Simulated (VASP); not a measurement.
CsPbCl3: single point with r2SCAN

CsPbCl3:

```
Cs Pb Cl
1.0
     3.98791    2.30242    3.28300
    -3.98791    2.30242    3.28300
     0.00000   -4.60484    3.28300
Cs Pb Cl
1 1 3
Direct
  0.50000 0.50000 0.50000
  0.00000 0.00000 0.00000
  0.50000 0.00017 0.99983
  0.00017 0.99983 0.50000
  0.99983 0.50000 0.00017
```

* Program: VASP 6.6.1
* Task: single point
* Functional: r2SCAN
* Potentials or basis: VASP PAW PBE potentials, release 64 (Cs_sv, Pb_d, Cl)
* Cutoff: 550 eV
* k mesh: 3 × 3 × 3
* Occupations: gaussian, width 0.01 eV
* Spin: no spin polarisation

```
Pressure               : 0.0 GPa
Band gap on the k mesh : 4.64 eV
```

Stress tensor (GPa, compression positive):
```
 0.02  0.00  0.00
 0.00  0.02  0.00
 0.00  0.00 -0.08
```

Levels at points of the mesh, in eV from the valence-band top:
```
           k point  band 19  band 20  band 21  band 22  band 23  band 24  band 25  band 26
(0.00, 0.00, 0.00)    -1.41    -1.34    -1.32    -1.32     5.16     6.04     6.04     7.02
```

It took 89 s on 1 thread of Intel(R) Xeon(R) Platinum 8488C (Sapphire Rapids), with other jobs on the host, peak memory 0.38 GiB.

Caveat: the PAW data sets were made with another functional, which shifts forces and pressure a little; spin-orbit coupling is left out, which moves the levels of the heavy elements. A k mesh can miss the band edges.
